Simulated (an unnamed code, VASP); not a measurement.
Lu: VASP beside the unnamed code

File POSCAR:

```
Lu
1.0
   -1.9541071088      1.9541071088      1.9541071088
    1.9541071088     -1.9541071088      1.9541071088
    1.9541071088      1.9541071088     -1.9541071088
Lu
1
Direct
    0.0000000000      0.0000000000      0.0000000000
```

INCAR.step1

```
ALGO     = Normal         # electronic algorithm
EDIFF    = 1E-5           # SCF threshold, eV
ENCUT    = 520            # plane-wave cutoff, eV
GGA      = PE             # functional
ISIF     = 2              # what is computed and relaxed
ISMEAR   = 1              # smearing method
KPAR     = 2            
LASPH    = True           # aspherical terms in the spheres
LREAL    = False          # projectors in reciprocal space
LWAVE    = True           # write WAVECAR
NBANDS   = 18             # bands
NELM     = 60             # most SCF steps
PREC     = Accurate       # precision mode
SIGMA    = 0.025          # smearing width, eV
```

File INCAR.step2:

```
AEXX     = 0.2            # exact-exchange fraction
AGGAC    = 0.81         
AGGAX    = 0.72         
ALDAC    = 0.19         
ALGO     = Normal         # electronic algorithm
EDIFF    = 1E-6           # SCF threshold, eV
ENCUT    = 520            # plane-wave cutoff, eV
GGA      = B3             # functional
ISIF     = 2              # what is computed and relaxed
ISMEAR   = 1              # smearing method
ISTART   = 1            
IVDW     = 13             # dispersion correction
KPAR     = 2            
LASPH    = True           # aspherical terms in the spheres
LCHARG   = True           # write CHGCAR
LHFCALC  = True           # exact exchange
LREAL    = False          # projectors in reciprocal space
LVHAR    = True         
LWAVE    = False          # write WAVECAR
NBANDS   = 18             # bands
NELM     = 60             # most SCF steps
PREC     = Accurate       # precision mode
PRECFOCK = Normal       
SIGMA    = 0.025          # smearing width, eV
```

Contents of KPOINTS:

```
k-points
0
Gamma
  7 7 7
```

The input input.yaml:

```yaml
crystal:
  lattice:
    - [-1.9541071088, 1.9541071088, 1.9541071088]
    - [1.9541071088, -1.9541071088, 1.9541071088]
    - [1.9541071088, 1.9541071088, -1.9541071088]
  atoms:
    - { symbol: Lu, position: [0.0, 0.0, 0.0] }
hamiltonian:
  xc: b3lyp
  pseudopotentials: { kind: nc }
  dispersion: d4
kpoints:
  mp_grid: { grid: [7, 7, 7] }
scf:
  occupations: { method: methfessel_paxton, width: 0.025 }
  n_extra_bands: 6
output:
  forces: true
  stress: true
  eigenvalues: true
  dos: { projected: false, de: 0.05 }
basis:
  xc_grid: 2
```

Alike in both runs: functional B3LYP; dispersion D4; k mesh 7 × 7 × 7; occupations methfessel-paxton of order 1, width 0.025 eV; no spin polarisation.

|  | VASP | unnamed code |
| --- | --- | --- |
| version | VASP 6.6.1 | unnamed code |
| potentials or method | VASP PAW PBE potentials, release 64 (Lu) | PseudoDojo standard (PBE files) |
| plane-wave cutoff (eV) | 520 | 1361 |
| valence electrons in the cell | 25 | 25 |
| task | single point | density of states |

VASP gave:

```
gap on the k mesh at the Fermi level (eV) : none
pressure (GPa)                            : 0.6
```

Q: Estimate the unnamed code's values.

A: gap on the k mesh at the Fermi level (eV): none; pressure (GPa): -3.6.

VASP's potentials were made for PBE, not for B3LYP. A gap of «none» marks a metal or a gap that the smearing closes.

Neither program's run includes spin-orbit coupling. Noted on the unnamed code's run: the potentials were made for another functional, which shifts forces and pressure.

Time and hardware:

- unnamed code: 12 min of wall time on 1 thread of an Arm Neoverse V1, started by `dft run input.yaml --threads 1 --pin off --max-ram 2560MiB --backend cpu --events-out ev --progress --plain --runs-dir out`.

Each time is that of a single run on a host shared with other jobs, which can slow it. A time includes anything else that the run computed. The unnamed code was a development build. These times show the scale of the cost.
